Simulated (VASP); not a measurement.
# GaN in VASP: further runs, part 3 of 3

VASP 6.6.1. The steps go on from the part before.

## (5) Single point, r2SCAN (uniaxial x strain -1.7%)

Input file POSCAR:

```
GaN
1.0
    3.2445959918      0.0000000000      0.0000000000
   -1.6222979959      2.8579155349      0.0000000000
    0.0000000000      0.0000000000      4.7558682203
Ga N
2 2
Direct
    0.3339592170      0.6679184339      0.2500000000
    0.6660407830      0.3320815661      0.7500000000
    0.6649028137      0.3298056275      0.2500000000
    0.3350971863      0.6701943725      0.7500000000
```

Input file INCAR.step1:

```
PREC     = Accurate       # precision mode
ENCUT    = 520            # plane-wave cutoff, eV
ISMEAR   = 0              # smearing method
SIGMA    = 0.01           # smearing width, eV
LREAL    = F              # projectors in reciprocal space
LASPH    = T              # aspherical terms in the spheres
NELM     = 60             # most SCF steps
NBANDS   = 26             # bands
GGA      = PE             # functional
ALGO     = Normal         # electronic algorithm
EDIFF    = 1E-4           # SCF threshold, eV
LWAVE    = T              # write WAVECAR
LCHARG   = F              # write CHGCAR
```

Input file INCAR.step2:

```
PREC     = Accurate       # precision mode
ENCUT    = 520            # plane-wave cutoff, eV
EDIFF    = 1E-6           # SCF threshold, eV
ISMEAR   = 0              # smearing method
SIGMA    = 0.01           # smearing width, eV
LREAL    = F              # projectors in reciprocal space
LASPH    = T              # aspherical terms in the spheres
NELM     = 60             # most SCF steps
ALGO     = Normal         # electronic algorithm
ISIF     = 2              # what is computed and relaxed
LWAVE    = F              # write WAVECAR
LCHARG   = T              # write CHGCAR
METAGGA  = R2SCAN         # meta-GGA
LMIXTAU  = T            
LELF     = T              # ELF
LVHAR    = T            
NBANDS   = 26             # bands
ISTART   = 1
```

Input file KPOINTS:

```
Automatic mesh
0
Gamma
  12 12 6
```

Potentials or basis: VASP PAW PBE potentials, release 64 (Ga_d, N).

Command:

```
$ cat potpaw_PBE.64/Ga_d/POTCAR potpaw_PBE.64/N/POTCAR > POTCAR
$ cp INCAR.step1 INCAR
$ mpirun -np 1 vasp_std > vasp.out
$ cp INCAR.step2 INCAR
$ mpirun -np 1 vasp_std > vasp.out
```

OUTCAR:

```text
PREC = Accurate
   ENCUT = 520
   EDIFF = 1E-6
   ISMEAR = 0
   LREAL = F
   LASPH = T
   NELM = 60
   ISIF = 2
   METAGGA = R2SCAN
   ISTART = 1

 ion  position               nearest neighbor table
   1  0.334  0.668  0.250-   3 1.89   3 1.89   3 1.89
   2  0.666  0.332  0.750-   4 1.89   4 1.89   4 1.89
   3  0.665  0.330  0.250-   1 1.89   1 1.89   1 1.89
   4  0.335  0.670  0.750-   2 1.89   2 1.89   2 1.89

  LATTYP: Found a base centered orthorhombic cell.
 ALAT       =     3.2445959918
[... 895 lines left out ...]

  FORCE on cell =-STRESS in cart. coord.  units (eV):
  Direction    XX          YY          ZZ          XY          YZ          ZX
  --------------------------------------------------------------------------------------
  -------------------------------------------------------------------------------------
  Total        2.3884740      1.3944353      0.5305154      0.0000000     -0.0000000      0.0000000
  in kB       86.7743319     50.6604606     19.2738624      0.0000000     -0.0000000      0.0000000
  external PRESSURE =      52.2362183 kB  Pullay stress =       0.0000000 kB

 VOLUME and BASIS-vectors are now :
 -----------------------------------------------------------------------------
  energy-cutoff  :      520.00
  volume of cell :       44.10
      direct lattice vectors                 reciprocal lattice vectors
     3.244595992  0.000000000  0.000000000     0.308204782  0.174952686  0.000000000
    -1.622297996  2.857915535  0.000000000     0.000000000  0.349905373  0.000000000
     0.000000000  0.000000000  4.755868220     0.000000000  0.000000000  0.210266549

 POSITION                                       TOTAL-FORCE (eV/Angst)
 -----------------------------------------------------------------------------------
      0.00000      1.90885      1.18897        -0.000000      0.019481      0.000000
      1.62230      0.94906      3.56690         0.000000     -0.019481     -0.000000
      1.62230      0.94256      1.18897         0.000000     -0.002158      0.000000
      0.00000      1.91536      3.56690        -0.000000      0.002158     -0.000000
 -----------------------------------------------------------------------------------
    total drift:                                0.000000     -0.000000     -0.000000

  FREE ENERGIE OF THE ION-ELECTRON SYSTEM (eV)
  ---------------------------------------------------
  free  energy   TOTEN  =       -42.7985479388 eV

  energy  without entropy=      -42.7985479388  energy(sigma->0) =      -42.79854794
```

OUTCAR.step1:

```text
PREC = Accurate
   ENCUT = 520
   ISMEAR = 0
   LREAL = F
[... 928 lines left out ...]
      0.00000      1.90885      1.18897         0.000000      0.006056     -0.000000
      1.62230      0.94906      3.56690         0.000000     -0.006056     -0.000000
      1.62230      0.94256      1.18897        -0.000000     -0.007016      0.000000
      0.00000      1.91536      3.56690         0.000000      0.007016     -0.000000
 -----------------------------------------------------------------------------------
    total drift:                                0.000000     -0.000000     -0.000000

  FREE ENERGIE OF THE ION-ELECTRON SYSTEM (eV)
  ---------------------------------------------------
  free  energy   TOTEN  =       -23.3066197812 eV

  energy  without entropy=      -23.3066197812  energy(sigma->0) =      -23.30661978
```

It took 3 min on 1 thread of Intel Xeon 6975P-C (Granite Rapids), shared host; peak memory 0.28 GiB.

Results:

* Free energy: -42.7985 eV
* Pressure: 5.2 GPa
* Largest force: 0.019 eV/Å
* Band gap on the k mesh: 2.04 eV

Forces in eV/Å, atoms in the order of the input:
```
Ga   0.000  0.019  0.000
Ga   0.000 -0.019  0.000
N    0.000 -0.002  0.000
N    0.000  0.002  0.000
```

Stress tensor (GPa, compression positive):
```
8.68 0.00 0.00
0.00 5.07 0.00
0.00 0.00 1.93
```

Caveat: the cell differs from its parent crystal (uniaxial x strain -1.7%); the stress differs along the axes, from 2 to 9 GPa; the PAW data sets were made with another functional, which shifts forces and pressure a little.

## (6) The runs side by side

| level | cell | smearing | gap on the mesh (eV) | pressure (GPa) | largest force (eV/Å) |
| --- | --- | --- | --- | --- | --- |
| PBE | a = 3.419, b = 3.419, c = 4.501 Å, angles 90.0, 90.0, 120.0°, 4 atoms, epitaxial xy strain +3.6% | fermi-dirac 0.02 eV | 1.34 | -0.7 | - |
| r2SCAN | a = 3.419, b = 3.419, c = 4.501 Å, angles 90.0, 90.0, 120.0°, 4 atoms, epitaxial xy strain +3.6% | gaussian 0.01 eV | 1.79 | -6.6 | - |
| PBE | a = 3.245, b = 3.286, c = 4.756 Å, angles 90.0, 90.0, 119.6°, 4 atoms, uniaxial x strain -1.7% | fermi-dirac 0.02 eV | 1.62 | 10.6 | 0.01 |
| r2SCAN | a = 3.245, b = 3.286, c = 4.756 Å, angles 90.0, 90.0, 119.6°, 4 atoms, uniaxial x strain -1.7% | gaussian 0.01 eV | 2.04 | 5.2 | 0.02 |

Alike in all rows: task single point; potentials or basis VASP PAW PBE potentials, release 64 (Ga_d, N); no spin polarisation; k mesh 12 × 12 × 6; cutoff (eV) 520.

Caveats: the PAW data sets were made with another functional, which shifts forces and pressure a little (at least some runs); the stress differs along the axes, from -4 to 6 GPa (at least some runs); the stress differs along the axes, from -10 to 1 GPa (at least some runs); the stress differs along the axes, from 7 to 14 GPa (at least some runs); the stress differs along the axes, from 2 to 9 GPa (at least some runs).

Absolute energies hang on the potentials; compare differences alone.
